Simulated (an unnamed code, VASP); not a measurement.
**LaAsRuO in VASP and in the unnamed code**

```
La As Ru O
1.0
     4.14043    0.00000    0.00000
     0.00000    4.14043    0.00000
     0.00000    0.00000    8.59133
La As Ru O
2 2 2 2
Direct
  0.50000 0.00000 0.13948
  0.00000 0.50000 0.86052
  0.50000 0.00000 0.65097
  0.00000 0.50000 0.34903
  0.00000 0.00000 0.50000
  0.50000 0.50000 0.50000
  0.00000 0.00000 0.00000
  0.50000 0.50000 0.00000
```

Alike in both runs: functional PBE; k mesh 8 × 8 × 4; occupations methfessel-paxton of order 1, width 0.2 eV; no spin polarisation.

The unnamed code relaxed the structure, and its values are those at the end. VASP's run is a single point on that final structure, the one shown.

|  | VASP | unnamed code |
| --- | --- | --- |
| version | VASP 6.6.1 | unnamed code |
| potentials or method | VASP PAW PBE potentials, release 64 (La, As, Ru_pv, O) | scalar-relativistic, plane waves, PAW |
| plane-wave cutoff (eV) | 600 | 420 |
| valence electrons in the cell | 72 | 96 |

|  | VASP | unnamed code | unnamed code less VASP |
| --- | --- | --- | --- |
| gap on the k mesh at the Fermi level (eV) | none | none | - |
| pressure (GPa) | -0.1 | 0.0 | +0.08 |
| rms of the force components (eV/Å) | 0.011 | 0.000 | -0.0112 |

A gap of «none» marks a metal or a gap that the smearing closes. VASP's potentials hold 72 valence electrons a cell and the unnamed code's 96, so a difference there can come from the potentials and not from the codes.

Spin-orbit coupling is off throughout.

Cost of the runs:

- unnamed code: 159 s of wall time on 2 threads of an Intel Xeon Platinum 8259CL (Skylake/Cascade Lake), started by `dft run input.yaml --threads 2 --pin off --max-ram 5120MiB --backend cpu --events-out ev --progress --plain --runs-dir out`.

Each run was timed once on a host shared with other jobs, which can slow it. The unnamed code's time covers its whole relaxation, of 7 steps. The unnamed code was a development build.
